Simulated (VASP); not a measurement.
# Cr (I4/mmm) in VASP: further runs

Runs on Cr. Level: PBE. Tasks: single point.

Program: VASP 6.6.1. These are calculated values, not measurements. Logs are shortened: lines on timing, memory, paths and dates and some standing lists are left out, and cuts for length are marked.

**1. The cell of the first run**

Symmetry: I4/mmm, No. 139, tetragonal system. The conventional cell has a = 2.884 Å, b = 2.884 Å, c = 2.740 Å, α = 90.00°, β = 90.00°, γ = 90.00°. Cr (site symmetry 4/mmm) has 14 Cr at 2.46 to 2.88 Å within 3.2 Å.

**2. Single point, PBE (strain -0.0500 x Voigt [1, 0, 0, 0, 0, 0])**

INCAR

```
ALGO = Fast
EDIFF = 1E-6
ENCUT = 520
GGA = PE
ISIF = 2
ISMEAR = 0
LASPH = True
LCHARG = False
LREAL = False
LWAVE = False
NBANDS = 12
NELM = 100
PREC = Accurate
SIGMA = 0.15
```

KPOINTS

```
k-points
0
Gamma
  24 24 24
```

POSCAR

```
Cr
1.0
   -1.3698525000      1.4419500000      1.4419500000
    1.3698525000     -1.4419500000      1.4419500000
    1.3698525000      1.4419500000     -1.4419500000
Cr
1
Direct
    0.0000000000      0.0000000000      0.0000000000
```

Potentials or basis: VASP PAW PBE potentials, release 64 (Cr_pv).

Started as:

```bash
cat potpaw_PBE.64/Cr_pv/POTCAR > POTCAR
mpirun -np 1 vasp_std > vasp.out
```

OUTCAR:

```text
EDIFF = 1E-6
   ENCUT = 520
   GGA = PE
   ISIF = 2
   ISMEAR = 0
   LASPH = True
   LREAL = False
   NELM = 100
   PREC = Accurate

 ion  position               nearest neighbor table
   1  0.000  0.000  0.000-

  LATTYP: Found a body centered tetragonal cell.
 ALAT       =     2.8839000000
 C/A-ratio  =     0.9500000000

  Lattice vectors:

 A1 = (  -1.3698525000,   1.4419500000,  -1.4419500000)
 A2 = (  -1.3698525000,  -1.4419500000,   1.4419500000)
 A3 = (   1.3698525000,   1.4419500000,   1.4419500000)

Analysis of symmetry for initial positions (statically):
=====================================================================
 Subroutine PRICEL returns:
 Original cell was already a primitive cell.

 Routine SETGRP: Setting up the symmetry group for a
 body centered tetragonal supercell.

 Subroutine GETGRP returns: Found 16 space group operations
 (whereof 16 operations were pure point group operations)
 out of a pool of 16 trial point group operations.

The static configuration has the point symmetry D_4h.

Analysis of symmetry for dynamics (positions and initial velocities):
=====================================================================
 Subroutine PRICEL returns:
 Original cell was already a primitive cell.

 Routine SETGRP: Setting up the symmetry group for a
 body centered tetragonal supercell.

 Subroutine GETGRP returns: Found 16 space group operations
 (whereof 16 operations were pure point group operations)
 out of a pool of 16 trial point group operations.

The dynamic configuration has the point symmetry D_4h.

 Subroutine INISYM returns: Found 16 space group operations
 (whereof 16 operations are pure point group operations),
 and found     1 'primitive' translations

----------------------------------------------------------------------------------------

                                     Primitive cell

  volume of cell :      11.3929

  direct lattice vectors                    reciprocal lattice vectors
    -1.369852500  1.441950000  1.441950000     0.000000000  0.346752661  0.346752661
     1.369852500 -1.441950000  1.441950000     0.365002801  0.000000000  0.346752661
     1.369852500  1.441950000 -1.441950000     0.365002801  0.346752661  0.000000000

  length of vectors
     2.456610567  2.456610567  2.456610567     0.490382316  0.503452533  0.503452533

  position of ions in fractional coordinates (direct lattice)
     0.000000000  0.000000000  0.000000000

  ion indices of the primitive-cell ions
   primitive index   ion index
                 1           1

----------------------------------------------------------------------------------------

 KPOINTS: k-points

Automatic generation of k-mesh.
 Grid dimensions read from file:
 generate k-points for:   24   24   24

 Generating k-lattice:

  Cartesian coordinates                     Fractional coordinates (reciprocal lattice)
     0.000000000  0.014448028  0.014448028     0.041666667  0.000000000  0.000000000
     0.015208450  0.000000000  0.014448028    -0.000000000  0.041666667  0.000000000
     0.015208450  0.014448028  0.000000000    -0.000000000  0.000000000  0.041666667

  Length of vectors
     0.020432597  0.020977189  0.020977189

  Shift w.r.t. Gamma in fractional coordinates (k-lattice)
     0.000000000  0.000000000  0.000000000

 Subroutine IBZKPT returns following result:
 ===========================================

 Found   1063 irreducible k-points:

 Following reciprocal coordinates:
            Coordinates               Weight
  0.000000  0.000000  0.000000      1.000000
  0.041667  0.000000  0.000000      4.000000
  0.083333  0.000000  0.000000      4.000000
  0.125000  0.000000  0.000000      4.000000
  0.166667  0.000000  0.000000      4.000000
  0.208333  0.000000  0.000000      4.000000
[... 16 lines left out ...]
  0.375000  0.041667  0.000000     16.000000
  0.416667  0.041667  0.000000     16.000000
 [... further k-points ...]
   k-points           NKPTS =   1063   k-points in BZ     NKDIM =   1063   number of bands    NBANDS=     12
   number of dos      NEDOS =    301   number of ions     NIONS =      1
   total plane-waves  NPLWV =   5832
   dimension x,y,z NGX =    18 NGY =   18 NGZ =   18
   dimension x,y,z NGXF=    36 NGYF=   36 NGZF=   36
   ions per type =               1
   NGX,Y,Z   is equivalent  to a cutoff of  12.18, 12.18, 12.18 a.u.
   NGXF,Y,Z  is equivalent  to a cutoff of  24.36, 24.36, 24.36 a.u.
 SYSTEM =  unknown system
   PREC   = accura    normal or accurate (medium, high low for compatibility)
   ISTART =      0    job   : 0-new  1-cont  2-samecut
   ICHARG =      2    charge: 1-file 2-atom 10-const
   ISPIN  =      1    spin polarized calculation?
   LNONCOLLINEAR =      F non collinear calculations
   LSORBIT =      F    spin-orbit coupling
   LASPH  =      T    aspherical Exc in radial PAW
   ENCUT  =  520.0 eV  38.22 Ry    6.18 a.u.   4.57  4.57  4.57*2*pi/ulx,y,z
   NELM   =    100;   NELMIN=  2; NELMDL= -5     # of ELM steps
   EDIFF  = 0.1E-05   stopping-criterion for ELM
   LREAL  =      F    real-space projection
   EDIFFG = 0.1E-04   stopping-criterion for IOM
   NSW    =      0    number of steps for IOM
   IBRION =     -1    ionic relax: 0-MD 1-quasi-New 2-CG
   NFREE  =      0    steps in history (QN), initial steepest desc. (CG)
   ISIF   =      2    stress and relaxation
   ISYM   =      2    0-nonsym 1-usesym 2-fastsym
   POTIM  = 0.5000    time-step for ionic-motion
   TEBEG  =    0.0;   TEEND  =   0.0 temperature during run
   PSTRESS=    0.0 pullay stress
   NELECT =      12.0000    total number of electrons
   NUPDOWN=      -1.0000    fix difference up-down
   EMIN   =  10.00;   EMAX   =-10.00  energy-range for DOS
   EFERMI =   0.00;   METHOD = LEGACY
   ISMEAR =     0;   SIGMA  =   0.15  broadening in eV -4-tet -1-fermi 0-gaus
   EFERMI_NEDOS =   21; number of points for ismear=-14 and -15
   IALGO  =     68    algorithm
   IMIX   =      4    mixing-type and parameters
     AMIX     =   0.40;   BMIX     =  1.00
     AMIX_MAG =   1.60;   BMIX_MAG =  1.00
  volume/ion in A,a.u.               =      11.39        76.88
  Fermi-wavevector in a.u.,A,eV,Ry     =   1.665676  3.147671 37.749042  2.774476
  Thomas-Fermi vector in A             =   2.752005
   LORBIT       =      0    0 simple, 1 ext, 2 COOP (PROOUT), +10 PAW based schemes
   GGA     = PE    functional components
   LHFCALC =     F    Hartree Fock is set to
   AEXX    =    0.0000 exact exchange contribution
   IVDW    =     0    specifies the selected vdW correction
   LEPSILON=     F    determine dielectric tensor
   LRPA    =     F    only Hartree local field effects (RPA)
 non-spin polarized calculation
 RMM-DIIS sequential band-by-band and
 Gauss-broadening in eV      SIGMA  =   0.15
  energy-cutoff  :      520.00
  volume of cell :       11.39
 maximum number of plane-waves:       321
   NGX =  9   NGY =  9   NGZ =  9

 number of electron      12.0000003 magnetization

 Free energy of the ion-electron system (eV)
  ---------------------------------------------------
  ext. energy  EPLUGINS =         0.00000000
  ---------------------------------------------------
  free energy    TOTEN  =        -9.49587601 eV

  energy without entropy =       -9.48819815  energy(sigma->0) =       -9.49203708

 E-fermi :  11.1830     XC(G=0): -13.7533

 val. band max:       11.1816346192   @ k =   0.2917  -0.1667   0.0833
 cond. band min:      11.1830728299   @ k =   0.2083  -0.1250   0.0833
 fundamental gap:      0.0014382107
 Fermi energy:        11.1830178319

 k-point     1 :       0.0000    0.0000    0.0000
  band No.  band energies     occupation
      1     -31.5430      2.00000
      2     -31.5430      2.00000
      3     -31.5133      2.00000
      4       3.2651      2.00000
      5       9.9598      2.00000
      6      10.4106      2.00000
      7      10.4106      2.00000
      8      12.0751      0.00000
      9      12.5481      0.00000
     10      18.2905      0.00000
     11      33.1940      0.00000
     12      33.1941      0.00000

 k-point     2 :       0.0417    0.0000    0.0000
  band No.  band energies     occupation
      1     -31.5602      2.00000
      2     -31.5428      2.00000
      3     -31.5181      2.00000
      4       3.3401      2.00000
      5       9.9599      2.00000
      6      10.3843      2.00000
      7      10.4612      2.00000
      8      12.0401      0.00000
      9      12.5447      0.00000
     10      18.2905      0.00000
     11      33.0247      0.00000
     12      33.1972      0.00000

 k-point     3 :       0.0833    0.0000    0.0000
  band No.  band energies     occupation
      1     -31.6102      2.00000
      2     -31.5419      2.00000
      3     -31.5319      2.00000
      4       3.5614      2.00000
      5       9.9559      2.00000
      6      10.3078      2.00000
      7      10.6110      2.00000
      8      11.9470      0.00000
      9      12.5354      0.00000
     10      18.2905      0.00000
     11      32.5137      0.00000
     12      33.1756      0.00000
[... 286 lines left out ...]
 k-point    23 :       0.3750    0.0417    0.0000
  band No.  band energies     occupation
      1     -32.4043      2.00000
      2     -31.7637      2.00000
      3     -31.5355      2.00000
      4       6.7218      2.00000
      5       9.1595      2.00000
      6      10.7975      1.99972
      7      11.9818      0.00000
      8      12.5763      0.00000
      9      13.6795      0.00000
     10      18.2873      0.00000
     11      22.6170      0.00000
     12      29.3253      0.00000

 k-point    24 :       0.4167    0.0417    0.0000
  band No.  band energies     occupation
      1     -32.4634      2.00000
      2     -31.7818      2.00000
      3     -31.5345      2.00000
      4       6.7546      2.00000
      5       9.0787      2.00000
      6      11.3108      0.22817
      7      12.0269      0.00000
      8      12.6374      0.00000
      9      13.9961      0.00000
     10      18.2856      0.00000
     11      21.5868      0.00000
     12      29.0009      0.00000

 [... further k-points ...]

------------------------ aborting loop because EDIFF is reached ----------------------------------------

  FORCE on cell =-STRESS in cart. coord.  units (eV):
  Direction    XX          YY          ZZ          XY          YZ          ZX
  --------------------------------------------------------------------------------------
  -------------------------------------------------------------------------------------
  Total        1.1783307     -0.1726736     -0.1726736      0.0000000      0.0000000      0.0000000
  in kB      165.7080412    -24.2829931    -24.2829931      0.0000000      0.0000000      0.0000000
  external PRESSURE =      39.0473516 kB  Pullay stress =       0.0000000 kB

 VOLUME and BASIS-vectors are now :
 -----------------------------------------------------------------------------
  energy-cutoff  :      520.00
  volume of cell :       11.39
      direct lattice vectors                 reciprocal lattice vectors
    -1.369852500  1.441950000  1.441950000     0.000000000  0.346752661  0.346752661
     1.369852500 -1.441950000  1.441950000     0.365002801  0.000000000  0.346752661
     1.369852500  1.441950000 -1.441950000     0.365002801  0.346752661  0.000000000

 POSITION                                       TOTAL-FORCE (eV/Angst)
 -----------------------------------------------------------------------------------
      0.00000      0.00000      0.00000        -0.000000     -0.000000     -0.000000
 -----------------------------------------------------------------------------------
    total drift:                                0.000000     -0.000000      0.000000

  FREE ENERGIE OF THE ION-ELECTRON SYSTEM (eV)
  ---------------------------------------------------
  free  energy   TOTEN  =        -9.4958760146 eV

  energy  without entropy=       -9.4881981453  energy(sigma->0) =       -9.49203708
```

Wall time 46 s (1 thread of AMD EPYC 9R45 (Zen 5), shared host); peak memory 0.21 GiB.

Results:

| Quantity | Value |
| --- | --- |
| Free energy | -9.4959 eV |
| Pressure | 3.9 GPa |
| Band gap on the k mesh | zero (bands 6 and 7 overlap by 3.31 eV) |

Caveat: the cell differs from its parent crystal (strain -0.0500 x Voigt [1, 0, 0, 0, 0, 0]); the stress differs along the axes, from -2 to 17 GPa; the run has no spin polarisation. Spin polarisation is off, so any magnetic state and its effect on volume and gap are missing.

**3. Single point, PBE (strain +0.0250 x Voigt [1, 0, 0, 0, 0, 0])**

INCAR

```
  ALGO = Fast
  EDIFF = 1E-6
  ENCUT = 520
  GGA = PE
  ISIF = 2
  ISMEAR = 0
  LASPH = True
  LCHARG = False
  LREAL = False
  LWAVE = False
  NBANDS = 12
  NELM = 60
  PREC = Accurate
  SIGMA = 0.15
```

KPOINTS is that of step 2.

POSCAR

```
Cr
1.0
   -1.4779987500      1.4419500000      1.4419500000
    1.4779987500     -1.4419500000      1.4419500000
    1.4779987500      1.4419500000     -1.4419500000
Cr
1
Direct
    0.0000000000      0.0000000000      0.0000000000
```

Potentials or basis: VASP PAW PBE potentials, release 64 (Cr_pv).

Started as:

```bash
cat potpaw_PBE.64/Cr_pv/POTCAR > POTCAR
mpirun -np 1 vasp_std > vasp.out
```

It took 57 s on 1 thread of AMD EPYC 9R45 (Zen 5), shared host; peak memory 0.22 GiB.

It converged, with:

```yaml
Free_energy: -9.4796 eV
Pressure: -14.4 GPa
Band_gap_on_the_k_mesh: zero (bands 6 and 7 overlap by 2.93 eV)
```

Stress tensor (GPa, compression positive):
```
-19.26   0.00   0.00
  0.00 -11.93   0.00
  0.00   0.00 -11.93
```

Levels at points of the mesh, in eV from the Fermi level:
| k point | band 4 | band 5 | band 6 | band 7 | band 8 | band 9 |
| --- | --- | --- | --- | --- | --- | --- |
| (0.00, 0.00, 0.00) | -7.63 | -0.90 | -0.90 | -0.72 | 0.95 | 1.14 |
| (0.50, 0.00, 0.00) | -4.15 | -2.40 | 1.11 | 1.17 | 1.42 | 2.60 |
| (0.00, 0.50, 0.00) | -4.13 | -2.18 | 0.90 | 0.94 | 1.35 | 2.57 |
| (0.50, 0.50, 0.50) | -3.98 | -3.91 | 2.20 | 2.24 | 2.24 | 7.06 |

Caveat: the cell differs from its parent crystal (strain +0.0250 x Voigt [1, 0, 0, 0, 0, 0]); the stress differs along the axes, from -19 to -12 GPa; the run has no spin polarisation.
